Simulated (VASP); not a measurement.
Crystal: Zn.

```
CELL_PARAMETERS angstrom
0.00000 2.71000 2.71000
2.71000 0.00000 2.71000
2.71000 2.71000 0.00000
ATOMIC_POSITIONS crystal
Zn 0.00000 0.00000 0.00000
Zn 0.25000 0.25000 0.25000
```

This isn't the form of Zn at room conditions, which is hcp.

```yaml
Program: VASP 6.6.1
Task: relaxation of cell and atoms
Functional: PBE
Potentials_or_basis: VASP PAW PBE potentials, release 64 (Zn)
Cutoff: 600 eV
k_mesh: 15 × 15 × 15
Occupations: fermi-dirac, width 0.1 eV
Spin: no spin polarisation
```

At the start: pressure 10.3 GPa; volume 19.90 Å³/atom.

**Question.** How do energy, volume and symmetry change on relaxing?

**Answer.** Over 6 steps the energy falls by 125.5 meV/atom and the volume is 24.79 Å³/atom (+24.6 %); space group Fd-3m (No. 227, to 0.1 Å) before and after.

The path:
```
step  energy change (eV)  largest force (eV/Å)  pressure (GPa)  volume (Å³)
   1              0.0000                0.0000           10.27        39.81
   2             -0.2434                0.0000            1.30        47.62
   3             -0.2454                0.0000           -0.98        51.62
   4             -0.2510                0.0000           -0.09        49.80
   5             -0.2510                0.0000            0.09        49.59
   6             -0.2510                0.0000            0.03        49.59
```

Final structure:
```yaml
crystal:
  lattice:
    - [0.00000, 2.91593, 2.91593]
    - [2.91593, 0.00000, 2.91593]
    - [2.91593, 2.91593, 0.00000]
  atoms:
    - { symbol: Zn, position: [0.00000, 0.00000, 0.00000] }
    - { symbol: Zn, position: [0.25000, 0.25000, 0.25000] }
```

Caveat: the volume moved by over 15 % at a fixed basis, so the end points are rough.

Time and hardware: the PBE cell relaxation behind this (2 atoms in its input) took 7.5 min of wall time on one MPI rank of AMD EPYC 7R43 (Zen 3). Launch command: `mpirun -np 1 vasp_std > vasp.out`. The host was shared with other jobs.
